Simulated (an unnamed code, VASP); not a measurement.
MoSe in VASP and in the unnamed code

```
CELL_PARAMETERS angstrom
0.00000 2.54904 2.54904
2.54904 0.00000 2.54904
2.54904 2.54904 0.00000
ATOMIC_POSITIONS crystal
Mo 0.00000 0.00000 0.00000
Se 0.50000 0.50000 0.50000
```

Alike in both runs: task relaxation of cell and atoms; functional PBE; k mesh 6 × 6 × 6; occupations gaussian, width 0.1 eV; collinear spin; Hubbard terms Mo d U = 4.38 eV.

```csv
,VASP,unnamed code
version,VASP 6.6.1,unnamed code
potentials or method,"VASP PAW PBE potentials, release 64 (Mo_sv, Se), cutoff 500 eV","scalar-relativistic, plane waves, PAW"
valence electrons in the cell,20,30
```

VASP gave:

| Quantity | Value |
| --- | --- |
| gap on the k mesh at the Fermi level, each at its own relaxed structure (eV) | none |
| net moment per atom (μB) | 1.99 |
| size of the moment on the site where the two differ most (μB) | 3.61 |
| relaxed volume (Å³/atom) | 22.93 |
| relaxed cell length with the largest relative difference (Å) | 4.018 |

Problem. Which values does the unnamed code return?

Solution. gap on the k mesh at the Fermi level, each at its own relaxed structure (eV): none; net moment per atom (μB): 2.00; size of the moment on the site where the two differ most (μB): 3.38; relaxed volume (Å³/atom): 23.35; relaxed cell length with the largest relative difference (Å): 4.042.

Site moments also hang on the region over which each program counts them. The programs project onto different local orbitals, so the same U acts differently, and such runs can settle in different states. A gap of «none» marks a metal or a gap that the smearing closes. VASP's potentials hold 20 valence electrons a cell and the unnamed code's 30, so a difference there can come from the potentials and not from the codes. The unnamed code's warnings: filled band counts differ across k points.

Noted on VASP's run: the volume moved by over 15 %.

Run times:

|  | VASP | unnamed code |
| --- | --- | --- |
| wall time | not given | 30 s |
| run on | 1 core | 1 thread |
| processor | Intel Xeon 8259CL | Intel Xeon at 2.5 GHz (Skylake/Cascade Lake) |
| launch command | `mpirun -np 1 vasp_std > vasp.out` | `dft run input.yaml --threads 1 --pin off --max-ram 2560MiB --backend cpu --events-out ev --progress --plain --runs-dir out` |

Each run was timed once on a host shared with other jobs, which can slow it. The unnamed code's time covers its whole relaxation, of 6 steps. The unnamed code was a development build. These times show the scale of the cost.
